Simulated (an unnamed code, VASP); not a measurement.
W in VASP and in the unnamed code

```xyz
1
Lattice="15.0000 0.0000 0.0000 0.0000 15.5000 0.0000 0.0000 0.0000 16.0000" Properties=species:S:1:pos:R:3 pbc="T T T"
W     7.5000    7.7500    8.0000
```

Alike in both runs: task single point; functional PBEsol; k mesh 1 × 1 × 1; occupations gaussian, width 0.005 eV; collinear spin.

|  | VASP | unnamed code |
| --- | --- | --- |
| version | VASP 6.6.1 | unnamed code |
| potentials or method | VASP PAW PBE potentials, release 64 (W_sv) | scalar-relativistic, plane waves, PAW |
| plane-wave cutoff (eV) | 520 | 420 |
| valence electrons in the cell | 14 | 14 |

```csv
,VASP,unnamed code,unnamed code less VASP
gap on the k mesh at the Fermi level (eV),1.57,1.59,+0.022
net moment per atom (μB),6.00,6.00,0.000
size of the moment on the site where the two differ most (μB),3.94,6.00,+2.063
```

VASP's potentials were made for PBE, not for PBEsol. Site moments also hang on the region over which each program counts them.

Spin-orbit coupling is off throughout.
